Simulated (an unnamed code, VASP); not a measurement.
# SnO2: VASP beside the unnamed code

Contents of INCAR:

```
SYSTEM = SnO2
PREC = Accurate ; ENCUT = 520
EDIFF = 1E-6 ; ISMEAR = 0
SIGMA = 0.05 ; LREAL = .FALSE.
LASPH = .TRUE. ; NELM = 80
ALGO = Normal ; ISIF = 2
LWAVE = .FALSE. ; LCHARG = .FALSE.
GGA = PE ; IVDW = 12
NBANDS = 35
```

The input KPOINTS:

```
regular mesh
0
G
  12 12 4
  0 0 0
```

Contents of POSCAR:

```
SnO2
1.0
    3.1684014775      0.0000000000      0.0000000000
   -1.5842007387      2.7439161689      0.0000000000
    0.0000000000      0.0000000000     10.4018620505
Sn O
2 4
Direct
    0.0000000000      0.0000000000      0.5000000000
    0.0000000000      0.0000000000      0.0000000000
    0.6666666667      0.3333333333      0.4017901367
    0.6666666667      0.3333333333      0.0982098633
    0.3333333333      0.6666666667      0.5982098633
    0.3333333333      0.6666666667      0.9017901367
```

Input for the unnamed code:

```yaml
crystal:
  lattice:
    - [3.1684014775, 0.0, 0.0]
    - [-1.5842007387, 2.7439161689, 0.0]
    - [0.0, 0.0, 10.4018620505]
  atoms:
    - { symbol: Sn, position: [0.0, 0.0, 0.5] }
    - { symbol: Sn, position: [0.0, 0.0, 0.0] }
    - { symbol: O, position: [0.6666666667, 0.3333333333, 0.4017901367] }
    - { symbol: O, position: [0.6666666667, 0.3333333333, 0.0982098633] }
    - { symbol: O, position: [0.3333333333, 0.6666666667, 0.5982098633] }
    - { symbol: O, position: [0.3333333333, 0.6666666667, 0.9017901367] }
basis:
  ecutwfc: 520.0
kpoints:
  mp_grid: { grid: [12, 12, 4] }
hamiltonian:
  xc: pbe
  dispersion: d3bj
scf:
  occupations: { method: gaussian, width: 0.05 }
output:
  forces: true
  stress: true
  eigenvalues: true
```

Alike in both runs: task single point; functional PBE; dispersion D3(BJ); k mesh 12 × 12 × 4; occupations gaussian, width 0.05 eV; no spin polarisation.

|  | VASP | unnamed code |
| --- | --- | --- |
| version | VASP 6.6.1 | unnamed code |
| potentials or method | VASP PAW PBE potentials, release 64 (Sn_d, O) | scalar-relativistic, plane waves, PAW |
| plane-wave cutoff (eV) | 520 | 520 |
| valence electrons in the cell | 52 | 52 |

```csv
,VASP,unnamed code,unnamed code less VASP
gap on the k mesh at the Fermi level (eV),2.33,2.36,+0.027
least direct gap on the mesh (eV),2.74,2.76,+0.020
pressure (GPa),4.7,4.1,-0.62
"traceless stress, the component that is largest in VASP (GPa)",-3.23,-2.87,+0.361
rms of the force components (eV/Å),0.118,0.090,-0.0280
```

Atom by atom the forces differ by 0.028 eV/Å (rms over components).

Time and hardware:

- unnamed code: 3.1 s of wall time on 1 thread of an AMD EPYC 9R45 (Zen 5), started by `dft run input.yaml --threads 1 --pin off --max-ram 2048MiB --backend cpu --events-out ev --progress --plain --runs-dir out`.

Each time is that of a single run on a host shared with other jobs, which can slow it. A time includes anything else that the run computed. The unnamed code was a development build. These times show the scale of the cost.
